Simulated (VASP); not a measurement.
A run of VASP 6.6.1 is set up as follows.

Contents of INCAR:

```
SYSTEM = Nb3Si2O
PREC = Accurate ; ENCUT = 520
EDIFF = 1E-6 ; ISMEAR = 0
SIGMA = 0.1 ; LREAL = .FALSE.
LASPH = .TRUE. ; NELM = 150
ALGO = Normal ; ISIF = 2
LWAVE = .FALSE. ; LCHARG = .FALSE.
ISPIN = 2 ; MAGMOM = 0 0 0 0 0 0 0 0 0 0 0 0
LORBIT = 11 ; LMAXMIX = 4
GGA = PE ; NBANDS = 69
```

KPOINTS

```
regular mesh
0
G
  4 4 4
  0 0 0
```

File POSCAR:

```
Nb3Si2O
1.0
    6.4551944329      0.0000000000      0.0000000000
    0.0000000000      6.4551944329      0.0000000000
    0.0000000000      0.0000000000      4.1496159637
Nb Si O
6 4 2
Direct
    0.5000000000      0.5000000000      0.0000000000
    0.8150703178      0.3150703178      0.5000000000
    0.0000000000      0.0000000000      0.0000000000
    0.1849296822      0.6849296822      0.5000000000
    0.3150703178      0.1849296822      0.5000000000
    0.6849296822      0.8150703178      0.5000000000
    0.1273042837      0.3726957163      0.0000000000
    0.8726957163      0.6273042837      0.0000000000
    0.3726957163      0.8726957163      0.0000000000
    0.6273042837      0.1273042837      0.0000000000
    0.5000000000      0.5000000000      0.5000000000
    0.0000000000      0.0000000000      0.5000000000
```

Potentials or basis: VASP PAW PBE potentials, release 64 (Nb_sv, Si, O).

Launch:

```sh
$ cat potpaw_PBE.64/Nb_sv/POTCAR potpaw_PBE.64/Si/POTCAR potpaw_PBE.64/O/POTCAR > POTCAR
$ mpirun -np 1 vasp_std > vasp.out
```

(1) Estimate the band gap on the k mesh.

(2) Estimate the net moment.

(3) Estimate the largest force.

(4) What does it give for the pressure?

## Answers

(1) zero (filled and empty bands overlap).

(2) 0.00 μB per cell.

(3) 0.055 eV/Å.

(4) -0.5 GPa.

Caveat: the k points lie up to 0.38 Å⁻¹ apart, too coarse for converged energies and pressures of a metal.

Run time: the PBE single point behind this (12 atoms in its input) took 9.8 min (wall time) on one MPI rank of Intel Xeon 8481C. The host was shared, so the time is rough.
